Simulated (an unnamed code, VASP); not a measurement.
**Na2B5: VASP beside the unnamed code**

```
Na B
1.0
     3.88947    0.00000    0.00000
     0.00000    3.88947    0.00000
     0.00000    0.00000    4.94711
Na B
2 5
Cartesian
  1.9447 1.9447 1.2161
  1.9447 1.9447 3.7310
  1.3746 0.0000 0.0000
  2.5149 0.0000 0.0000
  0.0000 1.3746 0.0000
  0.0000 2.5149 0.0000
  0.0000 0.0000 0.0000
```

Alike in both runs: task relaxation of cell and atoms; functional PBE; k mesh 4 × 4 × 4; occupations gaussian, width 0.1 eV; no spin polarisation.

|  | VASP | unnamed code |
| --- | --- | --- |
| version | VASP 6.6.1 | unnamed code |
| potentials or method | VASP PAW PBE potentials, release 64 (Na_sv, B) | scalar-relativistic, plane waves, PAW |
| plane-wave cutoff (eV) | 1130 | 420 |
| valence electrons in the cell | 33 | 33 |

```tsv
	VASP	unnamed code	unnamed code less VASP
gap on the k mesh at the Fermi level, each at its own relaxed structure (eV)	none	none	-
relaxed volume (Å³/atom)	20.39	22.75	+2.359
relaxed length of the cell vector where the two differ most in proportion (Å)	6.603	7.366	+0.7628
```

A gap of «none» marks a metal or a gap that the smearing closes. One of these differences is far larger than is usual between the two programs; its cause wasn't traced.

The k mesh is coarse, so the values compare programs but aren't converged. Noted on VASP's run: the volume moved by over 15 %.

How long it took:

|  | VASP | unnamed code |
| --- | --- | --- |
| wall time | not given | 43 s |
| run on | 1 core | 1 thread |
| processor | Intel Xeon Platinum 8375C (Ice Lake) | Intel Xeon Platinum 8488C (Sapphire Rapids) |
| launch command | `mpirun -np 1 vasp_std > vasp.out` | `dft run input.yaml --threads 1 --pin off --max-ram 2048MiB --backend cpu --events-out ev --progress --plain --runs-dir out` |

Each run was timed once on a host shared with other jobs, which can slow it. The unnamed code's time covers its whole relaxation, of 17 steps. The unnamed code was a development build.
